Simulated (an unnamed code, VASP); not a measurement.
# CuO: VASP beside the unnamed code

Contents of INCAR:

```
PREC     = Accurate       # precision mode
ENCUT    = 820            # plane-wave cutoff, eV
EDIFF    = 1E-6           # SCF threshold, eV
ISMEAR   = 0              # smearing method
SIGMA    = 0.1            # smearing width, eV
LREAL    = F              # projectors in reciprocal space
LASPH    = T              # aspherical terms in the spheres
NELM     = 200            # most SCF steps
ALGO     = Normal         # electronic algorithm
ISIF     = 2              # what is computed and relaxed
LWAVE    = F              # write WAVECAR
LCHARG   = F              # write CHGCAR
ISPIN    = 2              # spin polarisation
MAGMOM   = 1 1 0 0        # initial moments
LORBIT   = 11             # projections on sites
LMAXMIX  = 4              # l up to which the mixer works
GGA      = PS             # functional
NBANDS   = 37             # bands
GGA_COMPAT= F
```

KPOINTS

```
Automatic mesh
0
Gamma
  6 6 4
```

The input POSCAR:

```
CuO
1.0
    1.9909680000     -2.1535500000      0.0000000000
    1.9909680000      2.1535500000      0.0000000000
    0.0000000000      0.0000000000      5.1559280000
Cu O
2 2
Direct
    0.0000000000      0.5000000000      0.0000000000
    0.5000000000      0.0000000000      0.5000000000
    0.5000000000      0.5000000000      0.2500000000
    0.5000000000      0.5000000000      0.7500000000
```

Input for the unnamed code:

```yaml
crystal:
  lattice:
    - [1.990968, -2.15355, 0.0]
    - [1.990968, 2.15355, 0.0]
    - [0.0, 0.0, 5.155928]
  atoms:
    - { symbol: Cu, position: [0.0, 0.5, 0.0], spin: 1.0 }
    - { symbol: Cu, position: [0.5, 0.0, 0.5], spin: 1.0 }
    - { symbol: O, position: [0.5, 0.5, 0.25] }
    - { symbol: O, position: [0.5, 0.5, 0.75] }
basis:
  ecutwfc: 420
kpoints:
  mp_grid: { grid: [6, 6, 4] }
hamiltonian:
  xc: pbesol
scf:
  occupations: { method: gaussian, width: 0.1 }
output:
  forces: true
  stress: true
  eigenvalues: true
  populations: true
magnetization:
  spin_polarized: true
```

Alike in both runs: task single point; functional PBEsol; k mesh 6 × 6 × 4; occupations gaussian, width 0.1 eV; collinear spin.

|  | VASP | unnamed code |
| --- | --- | --- |
| version | VASP 6.6.1 | unnamed code |
| potentials or method | VASP PAW PBE potentials, release 64 (Cu_sv_GW, O) | scalar-relativistic, plane waves, PAW |
| plane-wave cutoff (eV) | 820 | 420 |
| valence electrons in the cell | 50 | 50 |

The unnamed code gave:

| Quantity | Value |
| --- | --- |
| gap on the k mesh at the Fermi level (eV) | none |
| pressure (GPa) | -6.1 |
| traceless stress, the component that is largest in VASP (GPa) | 1.44 |
| net moment per atom (μB) | 0.00 |

**Question.** Which values does VASP return?

**Answer.** gap on the k mesh at the Fermi level (eV): none; pressure (GPa): -6.9; traceless stress, the component that is largest in VASP (GPa): 1.40; net moment per atom (μB): 0.00.

VASP's potentials were made for PBE, not for PBEsol. A gap of «none» marks a metal or a gap that the smearing closes. The unnamed code's warnings: seeded moment not kept.

Cost of the runs:

|  | VASP | unnamed code |
| --- | --- | --- |
| wall time | not given | 11 s |
| run on | 1 core | 1 thread |
| processor | Intel Xeon Platinum 8259CL (Skylake/Cascade Lake) | Arm Neoverse V1 |
| launch command | `mpirun -np 1 vasp_std > vasp.out` | `dft run input.yaml --threads 1 --pin off --max-ram 2560MiB --backend cpu --events-out ev --progress --plain --runs-dir out` |

Each time is that of a single run on a shared host, so it is rough. A run may also have computed things that aren't shown. The unnamed code was a development build.
